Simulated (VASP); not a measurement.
# InCo (P1) in VASP: single point with BLYP

Aim: the single point of InCo with BLYP.

Everything below comes from runs of VASP 6.6.1. Logs are shortened: lines on timing, memory, paths and dates and some standing lists are left out, and cuts for length are marked.

## (1) The cell of the first run

The typed cell holds 4 atoms: a = 4.328 Å, b = 4.265 Å, c = 4.144 Å, α = 89.31°, β = 88.87°, γ = 90.47°.

## (2) Single point, BLYP

The input, POSCAR:

```
InCo
1.0
    4.3275010000     -0.0178470000      0.0425610000
   -0.0178470000      4.2646890000      0.0257760000
    0.0408140000      0.0247180000      4.1436070000
Co In
2 2
Direct
    0.9914830000      0.4954840000      0.4851040000
    0.5070080000      0.9887680000      0.5164540000
    0.0004380000      0.9631820000      0.0331080000
    0.4642330000      0.4778520000      0.0048670000
```

The input, INCAR.step1:

```
PREC = Accurate
ENCUT = 520
EDIFF = 1E-6
ISMEAR = 1
SIGMA = 0.0524
LREAL = False
LASPH = True
NELM = 120
ALGO = Normal
ISIF = 2
LWAVE = False
LCHARG = True
LMAXMIX = 4
GGA = B5
ALDAX = 1.0
AGGAX = 1.0
AGGAC = 1.0
ALDAC = 0.0
NBANDS = 30
GGA_COMPAT = False
NEDOS = 2001
LORBIT = 11
```

The input, KPOINTS.step1:

```
Automatic mesh
0
Gamma
  4 4 4
  0 0.5 0.5
```

The input, INCAR.step2:

```
PREC = Accurate
ENCUT = 520
EDIFF = 1E-6
ISMEAR = -5
SIGMA = 0.0524
LREAL = False
LASPH = True
NELM = 120
ALGO = Normal
ISIF = 2
LWAVE = False
LCHARG = False
LMAXMIX = 4
GGA = B5
ALDAX = 1.0
AGGAX = 1.0
AGGAC = 1.0
ALDAC = 0.0
LORBIT = 11
NBANDS = 30
NEDOS = 1001
ICHARG = 11
GGA_COMPAT = False
```

The input, KPOINTS.step2:

```
regular mesh
0
Gamma
  6 6 6
```

Potentials or basis: VASP PAW PBE potentials, release 64 (Co, In_d).

The run is started by

```bash
cat potpaw_PBE.64/Co/POTCAR potpaw_PBE.64/In_d/POTCAR > POTCAR
cp INCAR.step1 INCAR
cp KPOINTS.step1 KPOINTS
mpirun -np 1 vasp_std > vasp.out
cp INCAR.step2 INCAR
cp KPOINTS.step2 KPOINTS
mpirun -np 1 vasp_std > vasp.out
```

OUTCAR:

```text
PREC = Accurate
   ENCUT = 520
   EDIFF = 1E-6
   ISMEAR = -5
   LREAL = False
   LASPH = True
   NELM = 120
   ISIF = 2
   GGA = B5
   LORBIT = 11
   ICHARG = 11

 ion  position               nearest neighbor table
   1  0.991  0.495  0.485-   3 2.72   4 2.83   3 2.96   2 2.98   2 3.00   4 3.00   3 3.04   4 3.06
                             2 3.06   4 3.11   2 3.12   3 3.19
   2  0.507  0.989  0.516-   3 2.90   4 2.93   4 2.96   4 2.97   1 2.98   1 3.00   3 3.00   3 3.03
                             3 3.06   1 3.06   4 3.07   1 3.12
   3  0.000  0.963  0.033-   1 2.72   4 2.90   2 2.90   1 2.96   4 2.96   2 3.00   2 3.03   1 3.04
                             2 3.06   4 3.10   1 3.19   4 3.21
   4  0.464  0.478  0.005-   1 2.83   3 2.90   2 2.93   2 2.96   3 2.96   2 2.97   1 3.00   1 3.06
                             2 3.07   3 3.10   1 3.11   3 3.21

  LATTYP: Found a triclinic cell.
 ALAT       =     4.2648042375
 B/A-ratio  =     1.4188002373
 C/A-ratio  =     1.7248372889
 COS(alpha) =     0.0005209868
 COS(beta)  =     0.5913591223
 COS(gamma) =     0.6989211367

  Lattice vectors:

 A1 = (   0.0178470000,  -4.2646890000,  -0.0257760000)
 A2 = (  -4.3096540000,  -4.2468420000,  -0.0683370000)
 A3 = (   4.3045340000,  -4.3072540000,  -4.1268220000)

Analysis of symmetry for initial positions (statically):
=====================================================================
 Subroutine PRICEL returns:
 Original cell was already a primitive cell.

 Routine SETGRP: Setting up the symmetry group for a
 triclinic supercell.

 Subroutine GETGRP returns: Found  1 space group operations
 (whereof  1 operations were pure point group operations)
 out of a pool of  2 trial point group operations.

The static configuration has the point symmetry C_1 .

Analysis of symmetry for dynamics (positions and initial velocities):
=====================================================================
 Subroutine PRICEL returns:
 Original cell was already a primitive cell.

 Routine SETGRP: Setting up the symmetry group for a
 triclinic supercell.

 Subroutine GETGRP returns: Found  1 space group operations
 (whereof  1 operations were pure point group operations)
 out of a pool of  2 trial point group operations.

The dynamic configuration has the point symmetry C_1 .

 Subroutine INISYM returns: Found  1 space group operations
 (whereof  1 operations are pure point group operations),
 and found     1 'primitive' translations

[... 107 lines left out ...]
   ISYM   =      2    0-nonsym 1-usesym 2-fastsym
   POTIM  = 0.5000    time-step for ionic-motion
   TEBEG  =    0.0;   TEEND  =   0.0 temperature during run
   PSTRESS=    0.0 pullay stress
   NELECT =      44.0000    total number of electrons
   NUPDOWN=      -1.0000    fix difference up-down
   EMIN   =  10.00;   EMAX   =-10.00  energy-range for DOS
   EFERMI =   0.00;   METHOD = LEGACY
   ISMEAR =    -5;   SIGMA  =   0.05  broadening in eV -4-tet -1-fermi 0-gaus
   EFERMI_NEDOS =   21; number of points for ismear=-14 and -15
   IALGO  =     38    algorithm
   IMIX   =      4    mixing-type and parameters
     AMIX     =   0.40;   BMIX     =  1.00
     AMIX_MAG =   1.60;   BMIX_MAG =  1.00
  volume/ion in A,a.u.               =      19.12       129.00
  Fermi-wavevector in a.u.,A,eV,Ry     =   1.361695  2.573230 25.228103  1.854213
  Thomas-Fermi vector in A             =   2.488249
   LORBIT       =     11    0 simple, 1 ext, 2 COOP (PROOUT), +10 PAW based schemes
   GGA     = B5    functional components
   LHFCALC =     F    Hartree Fock is set to
   AEXX    =    0.0000 exact exchange contribution
   IVDW    =     0    specifies the selected vdW correction
   LEPSILON=     F    determine dielectric tensor
   LRPA    =     F    only Hartree local field effects (RPA)
 non-spin polarized calculation
 Fermi weights with tetrahedron method with Bloechl corrections
  energy-cutoff  :      520.00
  volume of cell :       76.46
 maximum number of plane-waves:      2082

 number of electron      43.9999996 magnetization

 Free energy of the ion-electron system (eV)
  ---------------------------------------------------
  ext. energy  EPLUGINS =         0.00000000
  ---------------------------------------------------
  free energy    TOTEN  =       -13.84804652 eV

  energy without entropy =      -13.84804652  energy(sigma->0) =      -13.84804652

 E-fermi :   7.9810     XC(G=0): -10.5549

 val. band max:        7.9873588661   @ k =   0.0000   0.0000   0.0000
 cond. band min:       7.8764507225   @ k =   0.1667   0.5000   0.5000
 fundamental gap:     -0.1109081436
 Fermi energy:         7.9809773914

 k-point     1 :       0.0000    0.0000    0.0000
  band No.  band energies     occupation
      1      -6.9078      2.00000
      2      -6.7221      2.00000
      3      -6.5614      2.00000
      4      -6.4644      2.00000
      5      -6.4577      2.00000
      6      -6.2206      2.00000
[... 781 lines left out ...]
     29      15.1017      0.00000
     30      15.5113      0.00000

 [... further k-points ...]

------------------------ aborting loop because EDIFF is reached ----------------------------------------

  FORCE on cell =-STRESS in cart. coord.  units (eV):
  Direction    XX          YY          ZZ          XY          YZ          ZX
  --------------------------------------------------------------------------------------
  -------------------------------------------------------------------------------------
  Total       -1.1495993     -0.5220394     -5.4145261      0.0142508     -0.2491789     -0.0621746
  in kB      -24.0890347    -10.9389636   -113.4575436      0.2986146     -5.2213673     -1.3028250
  external PRESSURE =     -49.4951806 kB  Pullay stress =       0.0000000 kB

 VOLUME and BASIS-vectors are now :
 -----------------------------------------------------------------------------
  energy-cutoff  :      520.00
  volume of cell :       76.46
      direct lattice vectors                 reciprocal lattice vectors
     4.327501000 -0.017847000  0.042561000     0.231106738  0.000980936 -0.002282223
    -0.017847000  4.264689000  0.025776000     0.000980936  0.234496305 -0.001408511
     0.040814000  0.024718000  4.143607000    -0.002379912 -0.001468799  0.241367832

 POSITION                                       TOTAL-FORCE (eV/Angst)
 -----------------------------------------------------------------------------------
      4.30160      2.10738      2.06505        -0.207002     -0.160054      0.146311
      2.19751      4.22051      2.18705         0.100118     -0.030076      0.099297
     -0.01394      4.10848      0.16203        -0.563038      0.399816     -0.066900
      2.00064      2.02973      0.05224         0.669921     -0.209686     -0.178708
 -----------------------------------------------------------------------------------
    total drift:                               -0.003750     -0.004843      0.010659

  FREE ENERGIE OF THE ION-ELECTRON SYSTEM (eV)
  ---------------------------------------------------
  free  energy   TOTEN  =       -13.8480465184 eV

  energy  without entropy=      -13.8480465184  energy(sigma->0) =      -13.84804652

 total charge

# of ion       s       p       d       tot
------------------------------------------
    1        0.313   0.217   7.429   7.959
    2        0.308   0.211   7.417   7.936
    3        0.866   0.676   9.879  11.422
    4        0.864   0.671   9.877  11.413
--------------------------------------------------
tot          2.352   1.775  34.602  38.729
```

Run time: 5.1 min. Hardware: 1 thread of Intel Xeon (Emerald Rapids), shared host; peak memory 0.33 GiB.

Results:

```
Valence electrons inside the program's atomic spheres : Co 7.96, 7.94; In 11.42, 11.41
```

Caveat: the k points lie up to 0.38 Å⁻¹ apart; the PAW data sets were made with another functional, which shifts forces and pressure a little; spin-orbit coupling is left out, which moves the levels of the heavy elements; the run has no spin polarisation.
